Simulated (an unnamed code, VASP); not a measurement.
## Ti14PtN16: VASP beside the unnamed code

INCAR

```
SYSTEM = Ti14PtN16
ALGO     = Normal         ! electronic algorithm
EDIFF    = 1E-6           ! SCF threshold, eV
ENCUT    = 520            ! plane-wave cutoff, eV
GGA      = PS             ! functional
GGA_COMPAT= .FALSE.      
ISIF     = 2              ! what is computed and relaxed
ISMEAR   = 1              ! smearing method
LASPH    = .TRUE.         ! aspherical terms in the spheres
LCHARG   = .FALSE.        ! write CHGCAR
LREAL    = Auto         
LWAVE    = .FALSE.        ! write WAVECAR
NBANDS   = 150            ! bands
NELM     = 120            ! most SCF steps
PREC     = Accurate       ! precision mode
SIGMA    = 0.1            ! smearing width, eV
```

The input KPOINTS:

```
k-points
0
G
  3 3 3
  0 0 0
```

The input POSCAR:

```
Ti14PtN16
1.0
   -4.2467410700      4.2467410700      4.2467410700
    4.2467410700     -4.2467410700      4.2467410700
    4.2467410700      4.2467410700     -4.2467410700
Pt Ti N
1 14 16
Direct
    0.0701683400      0.1396623100      0.0701944800
   -0.0056936200      0.2486069600      0.7508787900
    0.0043651500      0.5016470300      0.4981036800
    0.0050675800      0.7417838600      0.2471886300
    0.2374955300     -0.0142486200      0.7491201400
    0.2550353700      0.2485393800      0.4985030600
    0.2472395100      0.7418170100      0.0051329700
    0.4915229000     -0.0176752800      0.4916058300
    0.4985046500      0.2486238500      0.2551494600
    0.4980764200      0.5015984600      0.0043406700
    0.4953639800      0.7417357900      0.7374982200
    0.7490199200     -0.0142969900      0.2374289700
    0.7508512600      0.2485831100     -0.0056630900
    0.7573410600      0.5138781200      0.7573425700
    0.7375013000      0.7418248500      0.4953687900
   -0.0025961000     -0.0059741900      0.4974477800
   -0.0238690300      0.2520819400      0.2768322400
   -0.0093223600      0.4953361400     -0.0093120200
   -0.0060602700      0.7318199700      0.7387172900
    0.2538934600     -0.0141120600      0.2539200900
    0.2767999300      0.2521008200     -0.0238397600
    0.2479748400      0.4951470500      0.7480111500
    0.2486445500      0.7524875800      0.5046201300
    0.4973834000     -0.0059915000     -0.0025792300
    0.5007735100      0.2449988200      0.7450018800
    0.5054442700      0.4953280300      0.5054408400
    0.5046071900      0.7524723900      0.2486868600
    0.7327638600     -0.0141246600      0.7327851900
    0.7449986200      0.2449983800      0.5008025500
    0.7479607500      0.4951432500      0.2479829000
    0.7387051500      0.7318304600     -0.0060795000
```

Input for the unnamed code:

```yaml
crystal:
  lattice:
    - [-4.24674107, 4.24674107, 4.24674107]
    - [4.24674107, -4.24674107, 4.24674107]
    - [4.24674107, 4.24674107, -4.24674107]
  atoms:
    - { symbol: Pt, position: [0.07016834, 0.13966231, 0.07019448] }
    - { symbol: Ti, position: [-0.00569362, 0.24860696, 0.75087879] }
    - { symbol: Ti, position: [0.00436515, 0.50164703, 0.49810368] }
    - { symbol: Ti, position: [0.00506758, 0.74178386, 0.24718863] }
    - { symbol: Ti, position: [0.23749553, -0.01424862, 0.74912014] }
    - { symbol: Ti, position: [0.25503537, 0.24853938, 0.49850306] }
    - { symbol: Ti, position: [0.24723951, 0.74181701, 0.00513297] }
    - { symbol: Ti, position: [0.4915229, -0.01767528, 0.49160583] }
    - { symbol: Ti, position: [0.49850465, 0.24862385, 0.25514946] }
    - { symbol: Ti, position: [0.49807642, 0.50159846, 0.00434067] }
    - { symbol: Ti, position: [0.49536398, 0.74173579, 0.73749822] }
    - { symbol: Ti, position: [0.74901992, -0.01429699, 0.23742897] }
    - { symbol: Ti, position: [0.75085126, 0.24858311, -0.00566309] }
    - { symbol: Ti, position: [0.75734106, 0.51387812, 0.75734257] }
    - { symbol: Ti, position: [0.7375013, 0.74182485, 0.49536879] }
    - { symbol: "N", position: [-0.0025961, -0.00597419, 0.49744778] }
    - { symbol: "N", position: [-0.02386903, 0.25208194, 0.27683224] }
    - { symbol: "N", position: [-0.00932236, 0.49533614, -0.00931202] }
    - { symbol: "N", position: [-0.00606027, 0.73181997, 0.73871729] }
    - { symbol: "N", position: [0.25389346, -0.01411206, 0.25392009] }
    - { symbol: "N", position: [0.27679993, 0.25210082, -0.02383976] }
    - { symbol: "N", position: [0.24797484, 0.49514705, 0.74801115] }
    - { symbol: "N", position: [0.24864455, 0.75248758, 0.50462013] }
    - { symbol: "N", position: [0.4973834, -0.0059915, -0.00257923] }
    - { symbol: "N", position: [0.50077351, 0.24499882, 0.74500188] }
    - { symbol: "N", position: [0.50544427, 0.49532803, 0.50544084] }
    - { symbol: "N", position: [0.50460719, 0.75247239, 0.24868686] }
    - { symbol: "N", position: [0.73276386, -0.01412466, 0.73278519] }
    - { symbol: "N", position: [0.74499862, 0.24499838, 0.50080255] }
    - { symbol: "N", position: [0.74796075, 0.49514325, 0.2479829] }
    - { symbol: "N", position: [0.73870515, 0.73183046, -0.0060795] }
basis:
  ecutwfc: 420
  xc_grid: 2
hamiltonian:
  xc: pbesol
kpoints:
  mp_grid: { grid: [3, 3, 3] }
scf:
  occupations: { method: methfessel_paxton, width: 0.1 }
  max_iter: 160
output:
  forces: true
  eigenvalues: true
checkpoint:
  write: "../q0.start.pbesol.run"
  compress: false
  write_wavefunctions: false
  write_every: 100000
```

Alike in both runs: task single point; functional PBEsol; k mesh 3 × 3 × 3; occupations methfessel-paxton of order 1, width 0.1 eV; no spin polarisation.

```csv
,VASP,unnamed code
version,VASP 6.6.1,unnamed code
potentials or method,"VASP PAW PBE potentials, release 64 (Pt, Ti_sv, N), cutoff 520 eV",plane-wave PAW DFT
valence electrons in the cell,258,266
```

```tsv
	VASP	unnamed code	unnamed code less VASP
rms of the force components (eV/Å)	0.024	0.032	+0.0077
```

VASP's potentials were made for PBE, not for PBEsol. Atom by atom the forces differ by 0.013 eV/Å (rms over components). VASP's potentials hold 258 valence electrons a cell and the unnamed code's 266, so a difference there can come from the potentials and not from the codes.

Neither program's run includes spin-orbit coupling.

Time and hardware:

|  | VASP | unnamed code |
| --- | --- | --- |
| wall time | not given | 8.3 s |
| run on | 1 core | 2 threads |
| processor | Intel Xeon 8259CL | AMD EPYC 7R13 (Zen 3) |
| GPUs | none | 1 NVIDIA H100 GPU |
| launch command | `mpirun -np 1 vasp_std > vasp.out` | not recorded |

Each run was timed once on a host shared with other jobs, which can slow it. A time includes anything else that the run computed. The unnamed code was a development build.
